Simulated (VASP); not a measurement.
# LiNbO3 (R3c) in VASP: single point with PBE

Aim: the single point of LiNbO3 with PBE.

Everything below comes from runs of VASP 6.6.1. Logs are shortened: lines on timing, memory, paths and dates and some standing lists are left out, and cuts for length are marked.

## 1. The cell of the first run

Symmetry: R3c, No. 161, trigonal system. The conventional cell has a = 5.190 Å, b = 5.190 Å, c = 14.016 Å, α = 90.00°, β = 90.00°, γ = 120.00°. Within 2.8 Å of Li (site symmetry 3) lie 6 O at 2.08 to 2.27 Å. Nb (site symmetry 3) has 6 O at 1.88 to 2.16 Å within 2.5 Å. O (site symmetry 1) has 2 Nb at 1.88 to 2.16 Å and 2 Li at 2.08 to 2.27 Å within 2.5 Å.

## 2. Single point, PBE

INCAR reads:

```
SYSTEM = LiNbO3
PREC = Accurate
ENCUT = 750
EDIFF = 1E-6
ISMEAR = 0
SIGMA = 0.01
LREAL = .False.
LASPH = .True.
NELM = 120
ALGO = Normal
ISIF = 2
LWAVE = .False.
LCHARG = .False.
GGA = PE
NBANDS = 45
GGA_COMPAT = .False.
```

KPOINTS reads:

```
Automatic mesh
0
Gamma
  4 4 4
  0 0 0
```

POSCAR reads:

```
LiNbO3
1.0
    2.5949530424      1.4981968376      4.6720073283
   -2.5949530424      1.4981968376      4.6720073283
    0.0000000000     -2.9963936751      4.6720073283
Li Nb O
2 2 6
Direct
    0.3015115005      0.3015115005      0.3015115005
    0.8015115005      0.8015115005      0.8015115005
    0.0203869165      0.0203869165      0.0203869165
    0.5203869165      0.5203869165      0.5203869165
    0.1303170113      0.3779778766      0.7410066950
    0.7410066950      0.1303170113      0.3779778766
    0.3779778766      0.7410066950      0.1303170113
    0.2410066950      0.8779778766      0.6303170113
    0.8779778766      0.6303170113      0.2410066950
    0.6303170113      0.2410066950      0.8779778766
```

Potentials or basis: VASP PAW PBE potentials, release 64 (Li_sv, Nb_sv, O).

The run is started by

```console
> cat potpaw_PBE.64/Li_sv/POTCAR potpaw_PBE.64/Nb_sv/POTCAR potpaw_PBE.64/O/POTCAR > POTCAR
> mpirun -np 1 vasp_std > vasp.out
```

OUTCAR:

```text
SYSTEM = LiNbO3
   PREC = Accurate
   ENCUT = 750
   EDIFF = 1E-6
   ISMEAR = 0
   LREAL = .False.
   LASPH = .True.
   NELM = 120
   ISIF = 2
   GGA = PE

 ion  position               nearest neighbor table
   1  0.302  0.302  0.302-  10 2.08   9 2.08   8 2.08   5 2.27   6 2.27   7 2.27
   2  0.802  0.802  0.802-   6 2.08   5 2.08   7 2.08   9 2.27  10 2.27   8 2.27
   3  0.020  0.020  0.020-   6 1.88   7 1.88   5 1.88   8 2.16  10 2.16   9 2.16
   4  0.520  0.520  0.520-  10 1.88   8 1.88   9 1.88   7 2.16   6 2.16   5 2.16
   5  0.130  0.378  0.741-   3 1.88   2 2.08   4 2.16   1 2.27
   6  0.741  0.130  0.378-   3 1.88   2 2.08   4 2.16   1 2.27
   7  0.378  0.741  0.130-   3 1.88   2 2.08   4 2.16   1 2.27
   8  0.241  0.878  0.630-   4 1.88   1 2.08   3 2.16   2 2.27
   9  0.878  0.630  0.241-   4 1.88   1 2.08   3 2.16   2 2.27
  10  0.630  0.241  0.878-   4 1.88   1 2.08   3 2.16   2 2.27

  LATTYP: Found a trigonal (rhomboedric) cell.
 ALAT       =     5.5503177866
 COS(alpha) =     0.5628270289

  Lattice vectors:

 A1 = (   2.5949530424,   1.4981968376,   4.6720073283)
 A2 = (  -2.5949530424,   1.4981968376,   4.6720073283)
 A3 = (   0.0000000000,  -2.9963936751,   4.6720073283)

Analysis of symmetry for initial positions (statically):
=====================================================================
 Subroutine PRICEL returns:
 Original cell was already a primitive cell.

 Routine SETGRP: Setting up the symmetry group for a
 trigonal (rhombohedral) supercell.

 Subroutine GETGRP returns: Found  6 space group operations
 (whereof  3 operations were pure point group operations)
 out of a pool of 12 trial point group operations.

The static configuration has the point symmetry C_3 .
 The point group associated with its full space group is C_3v.

Analysis of symmetry for dynamics (positions and initial velocities):
=====================================================================
 Subroutine PRICEL returns:
 Original cell was already a primitive cell.

 Routine SETGRP: Setting up the symmetry group for a
 trigonal (rhombohedral) supercell.

 Subroutine GETGRP returns: Found  6 space group operations
 (whereof  3 operations were pure point group operations)
 out of a pool of 12 trial point group operations.

The dynamic configuration has the point symmetry C_3 .
 The point group associated with its full space group is C_3v.

 Subroutine INISYM returns: Found  6 space group operations
 (whereof  3 operations are pure point group operations),
 and found     1 'primitive' translations

----------------------------------------------------------------------------------------

                                     Primitive cell

  volume of cell :     108.9816

  direct lattice vectors                    reciprocal lattice vectors
     2.594953042  1.498196838  4.672007328     0.192681714  0.111244839  0.071346920
    -2.594953042  1.498196838  4.672007328    -0.192681714  0.111244839  0.071346920
     0.000000000 -2.996393675  4.672007328     0.000000000 -0.222489679  0.071346920

  length of vectors
     5.550317787  5.550317787  5.550317787     0.233649396  0.233649396  0.233649396

  position of ions in fractional coordinates (direct lattice)
     0.301511500  0.301511500  0.301511500
     0.801511500  0.801511500  0.801511500
     0.020386917  0.020386917  0.020386917
     0.520386917  0.520386917  0.520386917
     0.130317011  0.377977877  0.741006695
     0.741006695  0.130317011  0.377977877
     0.377977877  0.741006695  0.130317011
     0.241006695  0.877977877  0.630317011
     0.877977877  0.630317011  0.241006695
     0.630317011  0.241006695  0.877977877

  ion indices of the primitive-cell ions
   primitive index   ion index
                 1           1
                 2           2
                 3           3
                 4           4
                 5           5
                 6           6
                 7           7
                 8           8
                 9           9
                10          10

----------------------------------------------------------------------------------------

 KPOINTS: Automatic mesh

Automatic generation of k-mesh.
 Grid dimensions read from file:
 generate k-points for:    4    4    4

 Generating k-lattice:

  Cartesian coordinates                     Fractional coordinates (reciprocal lattice)
     0.048170429  0.027811210  0.017836730     0.250000000  0.000000000  0.000000000
    -0.048170429  0.027811210  0.017836730     0.000000000  0.250000000  0.000000000
     0.000000000 -0.055622420  0.017836730     0.000000000  0.000000000  0.250000000

  Length of vectors
     0.058412349  0.058412349  0.058412349

  Shift w.r.t. Gamma in fractional coordinates (k-lattice)
     0.000000000  0.000000000  0.000000000

 Subroutine IBZKPT returns following result:
 ===========================================

 Found     13 irreducible k-points:

 Following reciprocal coordinates:
            Coordinates               Weight
  0.000000  0.000000  0.000000      1.000000
  0.250000  0.000000  0.000000      6.000000
  0.500000  0.000000  0.000000      3.000000
  0.250000  0.250000  0.000000      6.000000
  0.500000  0.250000  0.000000     12.000000
 -0.250000  0.250000  0.000000      6.000000
  0.500000  0.500000  0.000000      3.000000
  0.250000  0.250000  0.250000      2.000000
  0.500000  0.250000  0.250000      6.000000
 -0.250000  0.250000  0.250000      6.000000
  0.500000  0.500000  0.250000      6.000000
 -0.250000  0.500000  0.250000      6.000000
  0.500000  0.500000  0.500000      1.000000
   k-points           NKPTS =     13   k-points in BZ     NKDIM =     13   number of bands    NBANDS=     45
   number of dos      NEDOS =    301   number of ions     NIONS =     10
   total plane-waves  NPLWV = 125000
   dimension x,y,z NGX =    50 NGY =   50 NGZ =   50
   dimension x,y,z NGXF=   100 NGYF=  100 NGZF=  100
   ions per type =               2   2   6
   NGX,Y,Z   is equivalent  to a cutoff of  14.98, 14.98, 14.98 a.u.
   NGXF,Y,Z  is equivalent  to a cutoff of  29.95, 29.95, 29.95 a.u.
 SYSTEM =  LiNbO3
   PREC   = accura    normal or accurate (medium, high low for compatibility)
   ISTART =      0    job   : 0-new  1-cont  2-samecut
   ICHARG =      2    charge: 1-file 2-atom 10-const
   ISPIN  =      1    spin polarized calculation?
   LNONCOLLINEAR =      F non collinear calculations
   LSORBIT =      F    spin-orbit coupling
   LASPH  =      T    aspherical Exc in radial PAW
   ENCUT  =  750.0 eV  55.12 Ry    7.42 a.u.  12.39 12.39 12.39*2*pi/ulx,y,z
   NELM   =    120;   NELMIN=  2; NELMDL= -5     # of ELM steps
   EDIFF  = 0.1E-05   stopping-criterion for ELM
   LREAL  =      F    real-space projection
   EDIFFG = 0.1E-04   stopping-criterion for IOM
   NSW    =      0    number of steps for IOM
   IBRION =     -1    ionic relax: 0-MD 1-quasi-New 2-CG
   NFREE  =      0    steps in history (QN), initial steepest desc. (CG)
   ISIF   =      2    stress and relaxation
   ISYM   =      2    0-nonsym 1-usesym 2-fastsym
   POTIM  = 0.5000    time-step for ionic-motion
   TEBEG  =    0.0;   TEEND  =   0.0 temperature during run
   PSTRESS=    0.0 pullay stress
   NELECT =      68.0000    total number of electrons
   NUPDOWN=      -1.0000    fix difference up-down
   EMIN   =  10.00;   EMAX   =-10.00  energy-range for DOS
   EFERMI =   0.00;   METHOD = LEGACY
   ISMEAR =     0;   SIGMA  =   0.01  broadening in eV -4-tet -1-fermi 0-gaus
   EFERMI_NEDOS =   21; number of points for ismear=-14 and -15
   IALGO  =     38    algorithm
   IMIX   =      4    mixing-type and parameters
     AMIX     =   0.40;   BMIX     =  1.00
     AMIX_MAG =   1.60;   BMIX_MAG =  1.00
  volume/ion in A,a.u.               =      10.90        73.54
  Fermi-wavevector in a.u.,A,eV,Ry     =   1.398922  2.643579 26.626357  1.956982
  Thomas-Fermi vector in A             =   2.522032
   LORBIT       =      0    0 simple, 1 ext, 2 COOP (PROOUT), +10 PAW based schemes
   GGA     = PE    functional components
   LHFCALC =     F    Hartree Fock is set to
   AEXX    =    0.0000 exact exchange contribution
   IVDW    =     0    specifies the selected vdW correction
   LEPSILON=     F    determine dielectric tensor
   LRPA    =     F    only Hartree local field effects (RPA)
 non-spin polarized calculation
 Gauss-broadening in eV      SIGMA  =   0.01
  energy-cutoff  :      750.00
  volume of cell :      108.98
 maximum number of plane-waves:      5114
 NGX is ok and might be reduce to    50

 number of electron      67.9999998 magnetization

 Free energy of the ion-electron system (eV)
  ---------------------------------------------------
  ext. energy  EPLUGINS =         0.00000000
  ---------------------------------------------------
  free energy    TOTEN  =       -80.07748419 eV

  energy without entropy =      -80.07748419  energy(sigma->0) =      -80.07748419

 E-fermi :   3.4420     XC(G=0): -10.6668

 val. band max:        3.3117951647   @ k =   0.0000   0.0000   0.0000
 cond. band min:       6.8675807487   @ k =   0.5000   0.2500   0.0000
 fundamental gap:      3.5557855840
 Fermi energy:         3.4420331732

 k-point     1 :       0.0000    0.0000    0.0000
  band No.  band energies     occupation
      1     -50.9183      2.00000
      2     -50.9050      2.00000
      3     -39.3369      2.00000
      4     -39.3347      2.00000
      5     -27.1912      2.00000
      6     -27.1912      2.00000
[... 37 lines left out ...]
     44      13.0224      0.00000
     45      13.1681      0.00000

 k-point     2 :       0.2500    0.0000    0.0000
  band No.  band energies     occupation
      1     -50.9163      2.00000
      2     -50.9069      2.00000
      3     -39.3366      2.00000
      4     -39.3350      2.00000
      5     -27.1736      2.00000
      6     -27.1714      2.00000
[... 520 lines left out ...]
 k-point    13 :       0.5000    0.5000    0.5000
  band No.  band energies     occupation
      1     -50.9116      2.00000
      2     -50.9116      2.00000
      3     -39.3358      2.00000
      4     -39.3358      2.00000
      5     -27.1214      2.00000
      6     -27.1214      2.00000
[... 37 lines left out ...]
     44      12.2619      0.00000
     45      12.3485      0.00000

------------------------ aborting loop because EDIFF is reached ----------------------------------------

  FORCE on cell =-STRESS in cart. coord.  units (eV):
  Direction    XX          YY          ZZ          XY          YZ          ZX
  --------------------------------------------------------------------------------------
  -------------------------------------------------------------------------------------
  Total       -0.3365158     -0.3365158     -0.3153968      0.0000000     -0.0000000      0.0000000
  in kB       -4.9472385     -4.9472385     -4.6367604      0.0000000     -0.0000000      0.0000000
  external PRESSURE =      -4.8437458 kB  Pullay stress =       0.0000000 kB

 VOLUME and BASIS-vectors are now :
 -----------------------------------------------------------------------------
  energy-cutoff  :      750.00
  volume of cell :      108.98
      direct lattice vectors                 reciprocal lattice vectors
     2.594953042  1.498196838  4.672007328     0.192681714  0.111244839  0.071346920
    -2.594953042  1.498196838  4.672007328    -0.192681714  0.111244839  0.071346920
     0.000000000 -2.996393675  4.672007328     0.000000000 -0.222489679  0.071346920

 POSITION                                       TOTAL-FORCE (eV/Angst)
 -----------------------------------------------------------------------------------
      0.00000      0.00000      4.22599        -0.000000      0.000000      0.000969
      0.00000      0.00000     11.23400        -0.000000      0.000000      0.000969
      0.00000      0.00000      0.28574        -0.000000     -0.000000     -0.032573
      0.00000      0.00000      7.29375        -0.000000     -0.000000     -0.032573
     -0.64267     -1.45882      5.83675         0.010323      0.000987      0.010535
      1.58471      0.17284      5.83675        -0.006017      0.008446      0.010535
     -0.94204      1.28598      5.83675        -0.004306     -0.009434      0.010535
     -1.65291     -0.21222      8.17275         0.004306     -0.009434      0.010535
      0.64267      1.53757      8.17275        -0.010323      0.000987      0.010535
      1.01024     -1.32535      8.17275         0.006017      0.008446      0.010535
 -----------------------------------------------------------------------------------
    total drift:                               -0.000000     -0.000000      0.000081

  FREE ENERGIE OF THE ION-ELECTRON SYSTEM (eV)
  ---------------------------------------------------
  free  energy   TOTEN  =       -80.0774841918 eV

  energy  without entropy=      -80.0774841918  energy(sigma->0) =      -80.07748419
```

It took 2.9 min on 1 thread of Intel Xeon (Emerald Rapids), shared host; peak memory 0.4 GiB.

Results:

```yaml
Free_energy: -80.0775 eV
Pressure: -0.5 GPa
Largest_force: 0.033 eV/Å
Band_gap_on_the_k_mesh: 3.56 eV (least direct gap 3.58 eV)
```

Forces on the atoms (eV/Å):
```
Li   0.000  0.000  0.001
Li   0.000  0.000  0.001
Nb   0.000  0.000 -0.033
Nb   0.000  0.000 -0.033
O    0.010  0.001  0.011
O   -0.006  0.008  0.011
O   -0.004 -0.009  0.011
O    0.004 -0.009  0.011
O   -0.010  0.001  0.011
O    0.006  0.008  0.011
```

Levels at points of the mesh, in eV from the valence-band top:
| k point | band 32 | band 33 | band 34 | band 35 | band 36 | band 37 |
| --- | --- | --- | --- | --- | --- | --- |
| (0.00, 0.00, 0.00) | -0.50 | 0.00 | 0.00 | 3.58 | 3.58 | 4.04 |
| (0.50, 0.00, 0.00) | -0.30 | -0.21 | -0.21 | 3.83 | 3.83 | 4.64 |
| (0.50, 0.50, 0.00) | -0.67 | -0.50 | -0.19 | 3.66 | 4.09 | 4.53 |
| (0.50, 0.50, 0.50) | -0.31 | -0.31 | -0.31 | 4.55 | 4.55 | 4.76 |
